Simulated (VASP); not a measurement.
# Rh (Fm-3m) in VASP: notebook

Runs on Rh. Level: PBE. Tasks: single point.

Program: VASP 6.6.1. These are calculated values, not measurements. Logs are shortened: lines on timing, memory, paths and dates and some standing lists are left out, and cuts for length are marked.

## 1. The cell of the first run

It takes space group Fm-3m (No. 225, cubic). Conventional cell: a = 3.868 Å, b = 3.868 Å, c = 3.868 Å, α = 90.00°, β = 90.00°, γ = 90.00°. Within 3.6 Å of Rh (site symmetry m-3m) lie 12 Rh at 2.73 Å.

## 2. Single point, PBE (14.46 Å³/atom)

The input, INCAR:

```
SYSTEM = Rh
PREC = Accurate
ENCUT = 500
EDIFF = 1E-6
ISMEAR = 0
SIGMA = 0.1
LREAL = .False.
LASPH = .True.
NELM = 120
ALGO = Normal
ISIF = 2
LWAVE = .False.
LCHARG = .False.
GGA = PE
NBANDS = 14
GGA_COMPAT = .False.
```

The input, KPOINTS:

```
regular mesh
0
Gamma
  18 18 18
  0 0 0
```

The input, POSCAR:

```
Rh
1.0
    0.0000000000      1.9338443522      1.9338443522
    1.9338443522      0.0000000000      1.9338443522
    1.9338443522      1.9338443522      0.0000000000
Rh
1
Direct
    0.0000000000      0.0000000000      0.0000000000
```

Potentials or basis: VASP PAW PBE potentials, release 64 (Rh_pv).

On the command line:

```
cat potpaw_PBE.64/Rh_pv/POTCAR > POTCAR
mpirun -np 1 vasp_std > vasp.out
```

OUTCAR:

```text
SYSTEM = Rh
   PREC = Accurate
   ENCUT = 500
   EDIFF = 1E-6
   ISMEAR = 0
   LREAL = .False.
   LASPH = .True.
   NELM = 120
   ISIF = 2
   GGA = PE

 ion  position               nearest neighbor table
   1  0.000  0.000  0.000-

  LATTYP: Found a face centered cubic cell.
 ALAT       =     3.8676887044

  Lattice vectors:

 A1 = (   0.0000000000,   1.9338443522,   1.9338443522)
 A2 = (   1.9338443522,   0.0000000000,   1.9338443522)
 A3 = (   1.9338443522,   1.9338443522,   0.0000000000)

Analysis of symmetry for initial positions (statically):
=====================================================================
 Subroutine PRICEL returns:
 Original cell was already a primitive cell.

 Routine SETGRP: Setting up the symmetry group for a
 face centered cubic supercell.

 Subroutine GETGRP returns: Found 48 space group operations
 (whereof 48 operations were pure point group operations)
 out of a pool of 48 trial point group operations.

The static configuration has the point symmetry O_h .

Analysis of symmetry for dynamics (positions and initial velocities):
=====================================================================
 Subroutine PRICEL returns:
 Original cell was already a primitive cell.

 Routine SETGRP: Setting up the symmetry group for a
 face centered cubic supercell.

 Subroutine GETGRP returns: Found 48 space group operations
 (whereof 48 operations were pure point group operations)
 out of a pool of 48 trial point group operations.

The dynamic configuration has the point symmetry O_h .

 Subroutine INISYM returns: Found 48 space group operations
 (whereof 48 operations are pure point group operations),
 and found     1 'primitive' translations

----------------------------------------------------------------------------------------

                                     Primitive cell

  volume of cell :      14.4642

  direct lattice vectors                    reciprocal lattice vectors
     0.000000000  1.933844352  1.933844352    -0.258552349  0.258552349  0.258552349
     1.933844352  0.000000000  1.933844352     0.258552349 -0.258552349  0.258552349
     1.933844352  1.933844352  0.000000000     0.258552349  0.258552349 -0.258552349

  length of vectors
     2.734868910  2.734868910  2.734868910     0.447825805  0.447825805  0.447825805

  position of ions in fractional coordinates (direct lattice)
     0.000000000  0.000000000  0.000000000

  ion indices of the primitive-cell ions
   primitive index   ion index
                 1           1

----------------------------------------------------------------------------------------

 KPOINTS: regular mesh

Automatic generation of k-mesh.
 Grid dimensions read from file:
 generate k-points for:   18   18   18

 Generating k-lattice:

  Cartesian coordinates                     Fractional coordinates (reciprocal lattice)
    -0.014364019  0.014364019  0.014364019     0.055555556  0.000000000  0.000000000
     0.014364019 -0.014364019  0.014364019     0.000000000  0.055555556  0.000000000
     0.014364019  0.014364019 -0.014364019     0.000000000  0.000000000  0.055555556

  Length of vectors
     0.024879211  0.024879211  0.024879211

  Shift w.r.t. Gamma in fractional coordinates (k-lattice)
     0.000000000  0.000000000  0.000000000

 Subroutine IBZKPT returns following result:
 ===========================================

 Found    195 irreducible k-points:

 Following reciprocal coordinates:
            Coordinates               Weight
  0.000000  0.000000  0.000000      1.000000
  0.055556  0.000000  0.000000      8.000000
  0.111111  0.000000  0.000000      8.000000
  0.166667  0.000000  0.000000      8.000000
  0.222222  0.000000  0.000000      8.000000
  0.277778  0.000000  0.000000      8.000000
[... 16 lines left out ...]
 -0.277778  0.055556  0.000000     24.000000
 -0.222222  0.055556  0.000000     24.000000
 [... further k-points ...]
   k-points           NKPTS =    195   k-points in BZ     NKDIM =    195   number of bands    NBANDS=     14
   number of dos      NEDOS =    301   number of ions     NIONS =      1
   total plane-waves  NPLWV =   8000
   dimension x,y,z NGX =    20 NGY =   20 NGZ =   20
   dimension x,y,z NGXF=    40 NGYF=   40 NGZF=   40
   ions per type =               1
   NGX,Y,Z   is equivalent  to a cutoff of  12.16, 12.16, 12.16 a.u.
   NGXF,Y,Z  is equivalent  to a cutoff of  24.32, 24.32, 24.32 a.u.
 SYSTEM =  Rh
   PREC   = accura    normal or accurate (medium, high low for compatibility)
   ISTART =      0    job   : 0-new  1-cont  2-samecut
   ICHARG =      2    charge: 1-file 2-atom 10-const
   ISPIN  =      1    spin polarized calculation?
   LNONCOLLINEAR =      F non collinear calculations
   LSORBIT =      F    spin-orbit coupling
   LASPH  =      T    aspherical Exc in radial PAW
   ENCUT  =  500.0 eV  36.75 Ry    6.06 a.u.   4.99  4.99  4.99*2*pi/ulx,y,z
   NELM   =    120;   NELMIN=  2; NELMDL= -5     # of ELM steps
   EDIFF  = 0.1E-05   stopping-criterion for ELM
   LREAL  =      F    real-space projection
   EDIFFG = 0.1E-04   stopping-criterion for IOM
   NSW    =      0    number of steps for IOM
   IBRION =     -1    ionic relax: 0-MD 1-quasi-New 2-CG
   NFREE  =      0    steps in history (QN), initial steepest desc. (CG)
   ISIF   =      2    stress and relaxation
   ISYM   =      2    0-nonsym 1-usesym 2-fastsym
   POTIM  = 0.5000    time-step for ionic-motion
   TEBEG  =    0.0;   TEEND  =   0.0 temperature during run
   PSTRESS=    0.0 pullay stress
   NELECT =      15.0000    total number of electrons
   NUPDOWN=      -1.0000    fix difference up-down
   EMIN   =  10.00;   EMAX   =-10.00  energy-range for DOS
   EFERMI =   0.00;   METHOD = LEGACY
   ISMEAR =     0;   SIGMA  =   0.10  broadening in eV -4-tet -1-fermi 0-gaus
   EFERMI_NEDOS =   21; number of points for ismear=-14 and -15
   IALGO  =     38    algorithm
   IMIX   =      4    mixing-type and parameters
     AMIX     =   0.40;   BMIX     =  1.00
     AMIX_MAG =   1.60;   BMIX_MAG =  1.00
  volume/ion in A,a.u.               =      14.46        97.61
  Fermi-wavevector in a.u.,A,eV,Ry     =   1.657068  3.131405 37.359901  2.745875
  Thomas-Fermi vector in A             =   2.744885
   LORBIT       =      0    0 simple, 1 ext, 2 COOP (PROOUT), +10 PAW based schemes
   GGA     = PE    functional components
   LHFCALC =     F    Hartree Fock is set to
   AEXX    =    0.0000 exact exchange contribution
   IVDW    =     0    specifies the selected vdW correction
   LEPSILON=     F    determine dielectric tensor
   LRPA    =     F    only Hartree local field effects (RPA)
 non-spin polarized calculation
 Gauss-broadening in eV      SIGMA  =   0.10
  energy-cutoff  :      500.00
  volume of cell :       14.46
 maximum number of plane-waves:       378
   NGX =  9   NGY =  9   NGZ =  9

 number of electron      14.9999994 magnetization

 Free energy of the ion-electron system (eV)
  ---------------------------------------------------
  ext. energy  EPLUGINS =         0.00000000
  ---------------------------------------------------
  free energy    TOTEN  =        -7.25255183 eV

  energy without entropy =       -7.24500490  energy(sigma->0) =       -7.24877836

 E-fermi :  10.9967     XC(G=0): -13.7075

 val. band max:       10.9933878601   @ k =   0.5000   0.2222   0.1111
 cond. band min:      10.9972097814   @ k =   0.5000   0.3889   0.0556
 fundamental gap:      0.0038219213
 Fermi energy:        10.9966926395

 k-point     1 :       0.0000    0.0000    0.0000
  band No.  band energies     occupation
      1     -35.3021      2.00000
      2     -35.3021      2.00000
      3     -35.3021      2.00000
      4       3.4077      2.00000
      5       8.1485      2.00000
      6       8.1485      2.00000
      7       8.1485      2.00000
      8      10.0717      2.00000
      9      10.0717      2.00000
     10      27.0153      0.00000
     11      31.6665      0.00000
     12      32.1903      0.00000
     13      32.1903      0.00000
     14      32.1903      0.00000

 k-point     2 :       0.0556    0.0000    0.0000
  band No.  band energies     occupation
      1     -35.3211      2.00000
      2     -35.3047      2.00000
      3     -35.3047      2.00000
      4       3.5265      2.00000
      5       8.0978      2.00000
      6       8.1940      2.00000
      7       8.1940      2.00000
      8      10.0469      2.00000
      9      10.0469      2.00000
     10      27.1785      0.00000
     11      31.4885      0.00000
     12      31.6705      0.00000
     13      32.3561      0.00000
     14      32.3561      0.00000

 k-point     3 :       0.1111    0.0000    0.0000
  band No.  band energies     occupation
      1     -35.3758      2.00000
      2     -35.3122      2.00000
      3     -35.3122      2.00000
      4       3.8684      2.00000
      5       7.9705      2.00000
      6       8.3127      2.00000
      7       8.3127      2.00000
      8       9.9940      2.00000
      9       9.9940      2.00000
     10      27.6059      0.00000
     11      30.0447      0.00000
     12      31.6671      0.00000
     13      32.8357      0.00000
     14      32.8357      0.00000

 k-point     4 :       0.1667    0.0000    0.0000
  band No.  band energies     occupation
      1     -35.4589      2.00000
      2     -35.3236      2.00000
      3     -35.3236      2.00000
      4       4.3799      2.00000
      5       7.8449      2.00000
      6       8.4457      2.00000
      7       8.4457      2.00000
      8       9.9802      2.00000
      9       9.9802      2.00000
     10      27.9586      0.00000
     11      28.5675      0.00000
     12      31.6662      0.00000
     13      33.5713      0.00000
     14      33.5713      0.00000

 k-point     5 :       0.2222    0.0000    0.0000
  band No.  band energies     occupation
      1     -35.5599      2.00000
      2     -35.3377      2.00000
      3     -35.3377      2.00000
      4       4.9323      2.00000
      5       7.8747      2.00000
      6       8.5019      2.00000
      7       8.5019      2.00000
      8      10.1019      2.00000
      9      10.1019      2.00000
     10      26.5890      0.00000
     11      28.4811      0.00000
[... 276 lines left out ...]
 k-point    22 :      -0.3333    0.0556    0.0000
  band No.  band energies     occupation
      1     -35.7911      2.00000
      2     -35.3907      2.00000
      3     -35.3662      2.00000
      4       5.5036      2.00000
      5       8.2344      2.00000
      6       8.3329      2.00000
      7       9.2227      2.00000
      8      10.6752      1.99999
      9      11.4475      0.00000
     10      22.3861      0.00000
     11      27.4749      0.00000
     12      31.6649      0.00000
     13      32.1909      0.00000
     14      34.1682      0.00000

 k-point    23 :      -0.2778    0.0556    0.0000
  band No.  band energies     occupation
      1     -35.6998      2.00000
      2     -35.3782      2.00000
      3     -35.3515      2.00000
      4       5.4704      2.00000
      5       8.2666      2.00000
      6       8.4664      2.00000
      7       8.4714      2.00000
      8      10.2459      2.00000
      9      10.9441      1.54275
     10      24.2575      0.00000
     11      28.0777      0.00000
     12      31.6656      0.00000
     13      32.9567      0.00000
     14      35.6414      0.00000

 k-point    24 :      -0.2222    0.0556    0.0000
  band No.  band energies     occupation
      1     -35.5974      2.00000
      2     -35.3628      2.00000
      3     -35.3363      2.00000
      4       5.1878      2.00000
      5       7.8246      2.00000
      6       8.5129      2.00000
      7       8.5622      2.00000
      8       9.9029      2.00000
      9      10.5277      2.00000
     10      26.0770      0.00000
     11      28.5052      0.00000
     12      31.6659      0.00000
     13      33.2951      0.00000
     14      35.1985      0.00000

 [... further k-points ...]

------------------------ aborting loop because EDIFF is reached ----------------------------------------

  FORCE on cell =-STRESS in cart. coord.  units (eV):
  Direction    XX          YY          ZZ          XY          YZ          ZX
  --------------------------------------------------------------------------------------
  -------------------------------------------------------------------------------------
  Total       -0.6258155     -0.6258155     -0.6258155     -0.0000000      0.0000000      0.0000000
  in kB      -69.3206069    -69.3206069    -69.3206069     -0.0000000      0.0000000      0.0000000
  external PRESSURE =     -69.3206069 kB  Pullay stress =       0.0000000 kB

 VOLUME and BASIS-vectors are now :
 -----------------------------------------------------------------------------
  energy-cutoff  :      500.00
  volume of cell :       14.46
      direct lattice vectors                 reciprocal lattice vectors
     0.000000000  1.933844352  1.933844352    -0.258552349  0.258552349  0.258552349
     1.933844352  0.000000000  1.933844352     0.258552349 -0.258552349  0.258552349
     1.933844352  1.933844352  0.000000000     0.258552349  0.258552349 -0.258552349

 POSITION                                       TOTAL-FORCE (eV/Angst)
 -----------------------------------------------------------------------------------
      0.00000      0.00000      0.00000        -0.000000     -0.000000     -0.000000
 -----------------------------------------------------------------------------------
    total drift:                                0.000000      0.000000      0.000000

  FREE ENERGIE OF THE ION-ELECTRON SYSTEM (eV)
  ---------------------------------------------------
  free  energy   TOTEN  =        -7.2525518314 eV

  energy  without entropy=       -7.2450048966  energy(sigma->0) =       -7.24877836
```

It took 23 s on 1 thread of Intel Xeon 8481C, shared host; peak memory 0.15 GiB.

What came out:

- Free energy: -7.2526 eV
- Pressure: -6.9 GPa
- Band gap on the k mesh: zero (an odd number of electrons rules out a gap without spin polarisation)

Caveat: the cell stands under tension.

## 3. Single point, PBE

This run uses another cell than the first one, of 14.04 Å³/atom.

The input, INCAR:

```
PREC = Accurate
ENCUT = 500
EDIFF = 1E-6
ISMEAR = 0
SIGMA = 0.1
LREAL = False
LASPH = True
NELM = 120
ALGO = Normal
ISIF = 2
LWAVE = False
LCHARG = False
GGA = PE
NBANDS = 14
GGA_COMPAT = False
```

The input, KPOINTS:

```
Automatic mesh
0
Gamma
  18 18 18
```

The input, POSCAR:

```
Rh
1.0
    0.0000000000      1.9148838729      1.9148838729
    1.9148838729      0.0000000000      1.9148838729
    1.9148838729      1.9148838729      0.0000000000
Rh
1
Direct
    0.0000000000      0.0000000000      0.0000000000
```

Potentials or basis: VASP PAW PBE potentials, release 64 (Rh_pv).

On the command line:

```
cat potpaw_PBE.64/Rh_pv/POTCAR > POTCAR
mpirun -np 1 vasp_std > vasp.out
```

It took 34 s on 1 thread of Intel Xeon 8481C, shared host; peak memory 0.15 GiB.

It converged, with:

- Free energy: -7.2617 eV
- Pressure: 0.1 GPa
- Band gap on the k mesh: zero (an odd number of electrons rules out a gap without spin polarisation)

Levels at points of the mesh, in eV from the Fermi level:
| k point | band 3 | band 4 | band 5 | band 6 | band 7 | band 8 | band 9 | band 10 | band 11 | band 12 |
| --- | --- | --- | --- | --- | --- | --- | --- | --- | --- | --- |
| (0.00, 0.00, 0.00) | -46.35 | -7.81 | -2.98 | -2.98 | -2.98 | -0.97 | -0.97 | 16.01 | 20.58 | 21.35 |
| (0.50, 0.00, 0.00) | -46.45 | -5.95 | -3.06 | -3.06 | 0.54 | 0.54 | 0.75 | 8.42 | 15.50 | 20.58 |
| (0.50, 0.50, 0.00) | -46.60 | -6.12 | -5.76 | 0.51 | 0.94 | 0.94 | 3.24 | 12.00 | 13.20 | 13.20 |

(Part 1 of 2 ends here.)
